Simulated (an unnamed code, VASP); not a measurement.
# One calculation of AlNi3, two programs

```
CELL_PARAMETERS angstrom
0.11262 2.81558 2.81558
2.81558 0.11262 2.81558
2.81558 2.81558 0.11262
ATOMIC_POSITIONS crystal
Al 0.50000 0.50000 0.50000
Ni 0.25000 0.25000 0.25000
Ni 0.00000 0.00000 0.00000
Ni 0.75000 0.75000 0.75000
```

Alike in both runs: task single point; functional PBE; k mesh 14 × 14 × 14; occupations gaussian, width 0.15 eV; no spin polarisation.

```csv
,VASP,unnamed code
version,VASP 6.6.1,unnamed code
potentials or method,"VASP PAW PBE potentials, release 64 (Al, Ni)","scalar-relativistic, plane waves, PAW"
plane-wave cutoff (eV),520,520
valence electrons in the cell,33,57
```

|  | VASP | unnamed code | unnamed code less VASP |
| --- | --- | --- | --- |
| gap on the k mesh at the Fermi level (eV) | none | none | - |
| pressure (GPa) | 19.0 | 19.0 | +0.08 |
| traceless stress, the component that is largest in VASP (GPa) | -6.44 | -6.49 | -0.056 |
| rms of the force components (eV/Å) | 0.039 | 0.042 | +0.0027 |

Atom by atom the forces differ by 0.003 eV/Å (rms over components). A gap of «none» marks a metal or a gap that the smearing closes. VASP's potentials hold 33 valence electrons a cell and the unnamed code's 57, so a difference there can come from the potentials and not from the codes.

Cost of the runs:

- unnamed code: 16 s of wall time on 4 threads of an Arm Neoverse N1, started by `dft run input.yaml --threads 4 --pin off --max-ram 8192MiB --backend cpu --events-out ev --progress --plain --runs-dir out`.

Each run was timed once on a shared host, so it is rough. A run may also have computed things that aren't shown. The unnamed code was a development build.
